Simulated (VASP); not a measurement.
Set up this calculation in VASP 6.6.1, as the native input.

```yaml
Task: single point
Functional: PBE
Potentials_or_basis: VASP PAW PBE potentials, release 64 (Ti_sv, H)
Cutoff: 500 eV
k_mesh: 4 × 4 × 4
Occupations: gaussian, width 0.2 eV
Spin: no spin polarisation
Dipole_correction: no
Further_INCAR_settings: ALGO = Normal; EDIFF = 1e-06; NBANDS = 18
```

The structure of TiH5 lies in POSCAR:

```
TiH5
1.0
    3.3692321475      0.0000000000      0.0000000000
    0.0000000000      3.3692321475      0.0000000000
    0.0000000000      0.0000000000      2.9431831315
Ti H
1 5
Direct
    0.5000000000      0.5000000000      0.3245773293
    0.2606831591      0.2606831591      0.8246764087
    0.7393168409      0.7393168409      0.8246764087
    0.7393168409      0.2606831591      0.8246764087
    0.2606831591      0.7393168409      0.8246764087
    0.0000000000      0.0000000000      0.3245799558
```

The cell was generated, and may not be a known phase.

One way to write it, as run:

INCAR

```
  PREC = Accurate
  ENCUT = 500
  EDIFF = 1E-6
  ISMEAR = 0
  SIGMA = 0.2
  LREAL = False
  LASPH = True
  NELM = 120
  ALGO = Normal
  ISIF = 2
  LWAVE = False
  LCHARG = False
  GGA = PE
  NBANDS = 18
  GGA_COMPAT = False
```

KPOINTS

```
regular mesh
0
Gamma
  4 4 4
```

Potentials or basis: VASP PAW PBE potentials, release 64 (Ti_sv, H).

Run with:

```bash
$ cat potpaw_PBE.64/Ti_sv/POTCAR potpaw_PBE.64/H/POTCAR > POTCAR
$ mpirun -np 1 vasp_std > vasp.out
```

Results of the run:

| Property | Result |
| --- | --- |
| Pressure | -0.7 GPa |
| Largest force | 0.024 eV/Å |
| Band gap on the k mesh | zero (an odd number of electrons rules out a gap without spin polarisation) |

Caveat: the k points lie up to 0.53 Å⁻¹ apart, too coarse for converged energies and pressures of a metal; an odd number of electrons without spin polarisation forces a metal; a magnetic or distorted state may lie lower.

It took 11 s on 1 thread of Intel(R) Xeon(R) Processor (Emerald Rapids) (shared host), peak memory 0.15 GiB.
